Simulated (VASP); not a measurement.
Te2W, 3 atoms in the cell. The cell holds a slab with vacuum, 3 atoms: a = 3.627 Å, b = 3.627 Å, c = 32.000 Å, α = 90.00°, β = 90.00°, γ = 120.00°. 

| Property | Result |
| --- | --- |
| Program | VASP 6.6.1 |
| Task | single point |
| Functional | PBE |
| Dispersion | D3(BJ) |
| Potentials or basis | VASP PAW PBE potentials, release 64 (W_sv, Te) |
| Cutoff | 400 eV |
| k mesh | 9 × 9 × 1 |
| Occupations | gaussian, width 0.02 eV |
| Spin | no spin polarisation |
| Dipole correction | yes |
| Further INCAR settings | ALGO = Normal; EDIFF = 1e-06; NBANDS = 20; NELMDL = -8 |

Potentials or basis: VASP PAW PBE potentials, release 64 (W_sv, Te).

The run is started by

```sh
$ cat potpaw_PBE.64/W_sv/POTCAR potpaw_PBE.64/Te/POTCAR > POTCAR
$ mpirun -np 1 vasp_std > vasp.out
```

Hardware: 1 thread of Intel Xeon 8481C, on a shared host.

Q: Estimate the wall time of this run.

A: Wall time 87 s on 1 thread of Intel Xeon 8481C (shared host), peak memory 0.35 GiB. Counts: scf iterations 25, k points 12.
